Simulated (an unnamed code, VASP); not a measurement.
## Two plane-wave programs on MoSe2

INCAR

```
SYSTEM = MoSe2
  PREC = Accurate
  ENCUT = 400
  EDIFF = 1E-6
  ISMEAR = 0
  SIGMA = 0.01
  LREAL = .False.
  LASPH = .True.
  NELM = 120
  ALGO = Normal
  ISIF = 2
  LWAVE = .False.
  LCHARG = .True.
  LDIPOL = .True.
  IDIPOL = 3
  DIPOL = 0.5 0.5 0.316
  LELF = .True.
  LVHAR = .True.
  LVACPOTAV = .True.
  NBANDS = 35
  GGA_COMPAT = .False.
  NELMDL = -8
```

Contents of KPOINTS:

```
Automatic mesh
0
Gamma
  12 12 1
  0 0 0
```

Contents of POSCAR:

```
MoSe2
1.0
    3.3061091499      0.0000000000      0.0000000000
   -1.6530545750      2.8631745115      0.0000000000
    0.0000000000      0.0000000000     44.2954452752
Mo Se
2 4
Direct
    0.3333333333      0.6666666667      0.2412422928
    0.3333333333      0.6666666667      0.3908768749
    0.6666666667      0.3333333333      0.2786308371
    0.6666666667      0.3333333333      0.2038477210
    0.0000000000      0.0000000000      0.4282714467
    0.0000000000      0.0000000000      0.3534883306
```

Input for the unnamed code:

```yaml
crystal:
  lattice:
    - [3.3061091499, 0.0, 0.0]
    - [-1.653054575, 2.8631745115, 0.0]
    - [0.0, 0.0, 44.2954452752]
  atoms:
    - { symbol: Mo, position: [0.3333333333, 0.6666666667, 0.2412422928] }
    - { symbol: Se, position: [0.6666666667, 0.3333333333, 0.2786308371] }
    - { symbol: Se, position: [0.6666666667, 0.3333333333, 0.203847721] }
    - { symbol: Mo, position: [0.3333333333, 0.6666666667, 0.3908768749] }
    - { symbol: Se, position: [0.0, 0.0, 0.4282714467] }
    - { symbol: Se, position: [0.0, 0.0, 0.3534883306] }
  periodic: [true, true, false]
kpoints:
  mp_grid: { grid: [12, 12, 1] }
  band_path:
    path: [[0.0, 0.0, 0.0], [0.5, 0.0, 0.0], [0.3333333333, 0.3333333333, 0.0]]
    npoints: 1
hamiltonian:
  xc: lda
scf:
  occupations: { method: fixed }
  n_extra_bands: 5
output:
  forces: true
  stress: true
  eigenvalues: true
```

Alike in both runs: task single point; functional LDA; k mesh 12 × 12 × 1; no spin polarisation.

|  | VASP | unnamed code |
| --- | --- | --- |
| version | VASP 6.6.1 | unnamed code |
| potentials or method | VASP PAW LDA potentials, release 64 (Mo_sv, Se) | plane waves, PAW |
| plane-wave cutoff (eV) | 400 | 420 |
| occupations | gaussian, width 0.01 eV | fixed |
| valence electrons in the cell | 52 | 92 |

```tsv
	VASP	unnamed code	unnamed code less VASP
gap on the k mesh at the Fermi level (eV)	1.24	1.25	+0.008
rms of the force components (eV/Å)	0.130	0.163	+0.0334
```

LDA's correlation is that of Perdew and Zunger in VASP and of Perdew and Wang (1992) in the unnamed code. VASP's potentials hold 52 valence electrons a cell and the unnamed code's 92, so a difference there can come from the potentials and not from the codes.

Run times:

|  | unnamed code | VASP |
| --- | --- | --- |
| wall time | 8.6 s | not given |
| run on | 4 threads | 1 core |
| processor | Arm Neoverse V1 | virtual AMD Turin |
| launch command | `dft run input.yaml --threads 4 --pin off --max-ram 5529MiB --backend cpu --events-out ev --progress --plain --runs-dir out` | `mpirun -np 1 vasp_std > vasp.out` |

Each time is that of a single run on a shared host, so it is rough. A time includes anything else that the run computed. The unnamed code was a development build. These times show the scale of the cost.
